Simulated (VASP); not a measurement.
# CsBr (P1) in VASP: single point with PBEsol

Aim: the single point of CsBr with PBEsol.

Program: VASP 6.6.1. These are calculated values, not measurements. Logs are shortened: lines on timing, memory, paths and dates and some standing lists are left out, and cuts for length are marked.

**1. The cell of the first run**

The typed cell holds 16 atoms: a = 8.572 Å, b = 8.572 Å, c = 8.572 Å, α = 90.00°, β = 90.00°, γ = 90.00°.

**2. Single point, PBEsol (dynamics (nve) at 200 K, volume x 1.0, from the last frame before)**

INCAR reads:

```
SYSTEM = CsBr
PREC = Accurate
ENCUT = 520
EDIFF = 1E-7
ISMEAR = -1
SIGMA = 0.02
LREAL = Auto
LASPH = .TRUE.
NELM = 80
ALGO = Normal
ISIF = 2
LWAVE = .FALSE.
LCHARG = .TRUE.
GGA = PS
LELF = .TRUE.
LVHAR = .TRUE.
NBANDS = 78
```

KPOINTS reads:

```
regular mesh
0
G
  1 1 1
  0 0 0
```

POSCAR reads:

```
CsBr
1.0
    8.5720000000      0.0000000000      0.0000000000
    0.0000000000     -8.5720000000      0.0000000000
    0.0000000000      0.0000000000     -8.5720000000
Cs Br
8 8
Direct
    0.0038656090      0.5136662389      0.4936244750
   -0.0170199487      0.4931857210     -0.0055754783
    0.0077067196     -0.0030506300      0.5028699253
   -0.0000774615     -0.0010284648      0.0022687821
    0.4983941904      0.5035081661      0.5062802147
    0.5034989501      0.5062258516      0.0029100560
    0.4912531498      0.0015837611      0.5033385441
    0.5036161923      0.0020905273     -0.0012444004
    0.2612101027      0.2583761083      0.2383822912
    0.2385531965      0.2553875408      0.7523195287
    0.2445960103      0.7372680821      0.2620891274
    0.2530898273      0.7505759449      0.7387557163
    0.7547306346      0.2391188754      0.2586224918
    0.7521873542      0.2427839477      0.7421781381
    0.7564435371      0.7527106860      0.2485877275
    0.7537641157      0.7368642091      0.7516266916
```

Potentials or basis: VASP PAW PBE potentials, release 64 (Cs_sv, Br).

Started as:

```bash
$ cat potpaw_PBE.64/Cs_sv/POTCAR potpaw_PBE.64/Br/POTCAR > POTCAR
$ mpirun -np 1 vasp_gam > vasp.out
```

OUTCAR:

```text
SYSTEM = CsBr
   PREC = Accurate
   ENCUT = 520
   EDIFF = 1E-7
   ISMEAR = -1
   LREAL = Auto
   LASPH = .TRUE.
   NELM = 80
   ISIF = 2
   GGA = PS

 ion  position               nearest neighbor table
   1  0.004  0.514  0.494-
   2  0.983  0.493  0.994-
   3  0.008  0.997  0.503-
   4  1.000  0.999  0.002-
   5  0.498  0.504  0.506-
   6  0.503  0.506  0.003-
[... 8 lines left out ...]
  15  0.756  0.753  0.249-
  16  0.754  0.737  0.752-

  LATTYP: Found a simple cubic cell.
 ALAT       =     8.5720000000

  Lattice vectors:

 A1 = (   8.5720000000,   0.0000000000,   0.0000000000)
 A2 = (   0.0000000000,  -8.5720000000,   0.0000000000)
 A3 = (   0.0000000000,   0.0000000000,  -8.5720000000)

Analysis of symmetry for initial positions (statically):
=====================================================================
 Subroutine PRICEL returns:
 Original cell was already a primitive cell.

 Routine SETGRP: Setting up the symmetry group for a
 simple cubic supercell.

 Subroutine GETGRP returns: Found  1 space group operations
 (whereof  1 operations were pure point group operations)
 out of a pool of 48 trial point group operations.

The static configuration has the point symmetry C_1 .

Analysis of symmetry for dynamics (positions and initial velocities):
=====================================================================
 Subroutine PRICEL returns:
 Original cell was already a primitive cell.

 Routine SETGRP: Setting up the symmetry group for a
 simple cubic supercell.

 Subroutine GETGRP returns: Found  1 space group operations
 (whereof  1 operations were pure point group operations)
 out of a pool of 48 trial point group operations.

The dynamic configuration has the point symmetry C_1 .

 Subroutine INISYM returns: Found  1 space group operations
 (whereof  1 operations are pure point group operations),
 and found     1 'primitive' translations

----------------------------------------------------------------------------------------

                                     Primitive cell

  volume of cell :     629.8636

  direct lattice vectors                    reciprocal lattice vectors
     8.572000000  0.000000000  0.000000000     0.116658889  0.000000000  0.000000000
     0.000000000 -8.572000000  0.000000000     0.000000000 -0.116658889  0.000000000
     0.000000000  0.000000000 -8.572000000     0.000000000  0.000000000 -0.116658889

  length of vectors
     8.572000000  8.572000000  8.572000000     0.116658889  0.116658889  0.116658889

  position of ions in fractional coordinates (direct lattice)
     0.003865609  0.513666239  0.493624475
     0.982980051  0.493185721  0.994424522
     0.007706720  0.996949370  0.502869925
     0.999922539  0.998971535  0.002268782
     0.498394190  0.503508166  0.506280215
     0.503498950  0.506225852  0.002910056
[... 8 lines left out ...]
     0.756443537  0.752710686  0.248587728
     0.753764116  0.736864209  0.751626692

  ion indices of the primitive-cell ions
   primitive index   ion index
                 1           1
                 2           2
                 3           3
                 4           4
                 5           5
                 6           6
[... 8 lines left out ...]
                15          15
                16          16

----------------------------------------------------------------------------------------

 KPOINTS: regular mesh

Automatic generation of k-mesh.
 Grid dimensions read from file:
 generate k-points for:    1    1    1

 Generating k-lattice:

  Cartesian coordinates                     Fractional coordinates (reciprocal lattice)
     0.116658889  0.000000000  0.000000000     1.000000000  0.000000000  0.000000000
     0.000000000 -0.116658889  0.000000000     0.000000000  1.000000000  0.000000000
     0.000000000  0.000000000 -0.116658889     0.000000000  0.000000000  1.000000000

  Length of vectors
     0.116658889  0.116658889  0.116658889

  Shift w.r.t. Gamma in fractional coordinates (k-lattice)
     0.000000000  0.000000000  0.000000000

 Subroutine IBZKPT returns following result:
 ===========================================

 Found      1 irreducible k-points:

 Following reciprocal coordinates:
            Coordinates               Weight
  0.000000  0.000000  0.000000      1.000000
   k-points           NKPTS =      1   k-points in BZ     NKDIM =      1   number of bands    NBANDS=     78
   number of dos      NEDOS =    301   number of ions     NIONS =     16
   total plane-waves  NPLWV = 262144
   dimension x,y,z NGX =    64 NGY =   64 NGZ =   64
   dimension x,y,z NGXF=   128 NGYF=  128 NGZF=  128
   ions per type =               8   8
   NGX,Y,Z   is equivalent  to a cutoff of  12.41, 12.41, 12.41 a.u.
   NGXF,Y,Z  is equivalent  to a cutoff of  24.82, 24.82, 24.82 a.u.
 SYSTEM =  CsBr
   PREC   = accura    normal or accurate (medium, high low for compatibility)
   ISTART =      0    job   : 0-new  1-cont  2-samecut
   ICHARG =      2    charge: 1-file 2-atom 10-const
   ISPIN  =      1    spin polarized calculation?
   LNONCOLLINEAR =      F non collinear calculations
   LSORBIT =      F    spin-orbit coupling
   LASPH  =      T    aspherical Exc in radial PAW
   ENCUT  =  520.0 eV  38.22 Ry    6.18 a.u.  15.94 15.94 15.94*2*pi/ulx,y,z
   NELM   =     80;   NELMIN=  2; NELMDL= -5     # of ELM steps
   EDIFF  = 0.1E-06   stopping-criterion for ELM
   LREAL  =      T    real-space projection
   EDIFFG = 0.1E-05   stopping-criterion for IOM
   NSW    =      0    number of steps for IOM
   IBRION =     -1    ionic relax: 0-MD 1-quasi-New 2-CG
   NFREE  =      0    steps in history (QN), initial steepest desc. (CG)
   ISIF   =      2    stress and relaxation
   ISYM   =      2    0-nonsym 1-usesym 2-fastsym
   POTIM  = 0.5000    time-step for ionic-motion
   TEBEG  =    0.0;   TEEND  =   0.0 temperature during run
   PSTRESS=    0.0 pullay stress
   NELECT =     128.0000    total number of electrons
   NUPDOWN=      -1.0000    fix difference up-down
   EMIN   =  10.00;   EMAX   =-10.00  energy-range for DOS
   EFERMI =   0.00;   METHOD = LEGACY
   ISMEAR =    -1;   SIGMA  =   0.02  broadening in eV -4-tet -1-fermi 0-gaus
   EFERMI_NEDOS =   21; number of points for ismear=-14 and -15
   IALGO  =     38    algorithm
   IMIX   =      4    mixing-type and parameters
     AMIX     =   0.40;   BMIX     =  1.00
     AMIX_MAG =   1.60;   BMIX_MAG =  1.00
  volume/ion in A,a.u.               =      39.37       265.66
  Fermi-wavevector in a.u.,A,eV,Ry     =   0.962489  1.818841 12.604247  0.926386
  Thomas-Fermi vector in A             =   2.091953
   LORBIT       =      0    0 simple, 1 ext, 2 COOP (PROOUT), +10 PAW based schemes
   GGA     = PS    functional components
   LHFCALC =     F    Hartree Fock is set to
   AEXX    =    0.0000 exact exchange contribution
   IVDW    =     0    specifies the selected vdW correction
   LEPSILON=     F    determine dielectric tensor
   LRPA    =     F    only Hartree local field effects (RPA)
 non-spin polarized calculation
  energy-cutoff  :      520.00
  volume of cell :      629.86
 maximum number of plane-waves:      8536
 NGX is ok and might be reduce to    64
   NGX = 31   NGY = 31   NGZ = 31

 number of electron     128.0000004 magnetization

 Free energy of the ion-electron system (eV)
  ---------------------------------------------------
  ext. energy  EPLUGINS =         0.00000000
  ---------------------------------------------------
  free energy    TOTEN  =       -49.29989288 eV

  energy without entropy =      -49.29989288  energy(sigma->0) =      -49.29989288

 E-fermi :   0.2173     XC(G=0):  -8.2433

 val. band max:       -0.2946229220   @ k =   0.0000   0.0000   0.0000
 cond. band min:       3.9491825703   @ k =   0.0000   0.0000   0.0000
 fundamental gap:      4.2438054923
 Fermi energy:         0.2173030653

 k-point     1 :       0.0000    0.0000    0.0000
  band No.  band energies     occupation
      1     -20.2333      2.00000
      2     -20.1546      2.00000
      3     -20.1479      2.00000
      4     -20.1391      2.00000
      5     -20.0597      2.00000
      6     -20.0538      2.00000
[... 68 lines left out ...]
     75       5.4229      0.00000
     76       5.4354      0.00000
 [bands above 76 left out]

------------------------ aborting loop because EDIFF is reached ----------------------------------------

  FORCE on cell =-STRESS in cart. coord.  units (eV):
  Direction    XX          YY          ZZ          XY          YZ          ZX
  --------------------------------------------------------------------------------------
  -------------------------------------------------------------------------------------
  Total        2.4480953      2.4631035      2.4909352     -0.0615156     -0.1785442      0.1512037
  in kB        6.2271944      6.2653705      6.3361657     -0.1564766     -0.4541610      0.3846152
  external PRESSURE =       6.2762435 kB  Pullay stress =       0.0000000 kB

 VOLUME and BASIS-vectors are now :
 -----------------------------------------------------------------------------
  energy-cutoff  :      520.00
  volume of cell :      629.86
      direct lattice vectors                 reciprocal lattice vectors
     8.572000000  0.000000000  0.000000000     0.116658889  0.000000000  0.000000000
     0.000000000 -8.572000000  0.000000000     0.000000000 -0.116658889  0.000000000
     0.000000000  0.000000000 -8.572000000     0.000000000  0.000000000 -0.116658889

 POSITION                                       TOTAL-FORCE (eV/Angst)
 -----------------------------------------------------------------------------------
      0.03314     -4.40315     -4.23135        -0.080367      0.189527     -0.044146
      8.42610     -4.22759     -8.52421         0.117186      0.018149     -0.053078
      0.06606     -8.54585     -4.31060        -0.079955     -0.096977      0.020661
      8.57134     -8.56318     -0.01945         0.029989      0.001938     -0.004707
      4.27224     -4.31607     -4.33983         0.045854      0.074504      0.041025
      4.31599     -4.33937     -0.02495        -0.074497      0.043714     -0.011768
[... 8 lines left out ...]
      6.48423     -6.45224     -2.13089        -0.103733     -0.012577      0.014207
      6.46127     -6.31640     -6.44294        -0.021722     -0.115710      0.012864
 -----------------------------------------------------------------------------------
    total drift:                                0.021898     -0.024269     -0.008847

  FREE ENERGIE OF THE ION-ELECTRON SYSTEM (eV)
  ---------------------------------------------------
  free  energy   TOTEN  =       -49.2998928777 eV

  energy  without entropy=      -49.2998928777  energy(sigma->0) =      -49.29989288
```

Wall time 77 s (1 thread of AMD EPYC 7R13 (Zen 3), shared host); peak memory 0.5 GiB.

What came out:

```
Free energy            : -49.2999 eV
Pressure               : 0.6 GPa
Largest force          : 0.256 eV/Å
Band gap on the k mesh : 4.24 eV
```

Forces on the atoms (eV/Å):
```
Cs  -0.080  0.190 -0.044
Cs   0.117  0.018 -0.053
Cs  -0.080 -0.097  0.021
Cs   0.030  0.002 -0.005
Cs   0.046  0.075  0.041
Cs  -0.074  0.044 -0.012
Cs   0.066 -0.035  0.054
Cs  -0.015 -0.029 -0.009
Br  -0.016  0.112 -0.036
Br   0.080  0.021  0.017
Br   0.101 -0.140  0.189
Br   0.039 -0.032 -0.183
Br  -0.007 -0.045  0.072
Br  -0.081  0.043 -0.080
Br  -0.104 -0.013  0.014
Br  -0.022 -0.116  0.013
```

Levels at points of the mesh, in eV from the valence-band top:
| k point | band 62 | band 63 | band 64 | band 65 | band 66 | band 67 |
| --- | --- | --- | --- | --- | --- | --- |
| (0.00, 0.00, 0.00) | -0.01 | 0.00 | 0.00 | 4.24 | 4.71 | 4.72 |

Caveat: the k points lie up to 0.73 Å⁻¹ apart; the PAW data sets were made with another functional, which shifts forces and pressure a little; spin-orbit coupling is left out, which moves the levels of the heavy elements. A k mesh can miss the band edges.
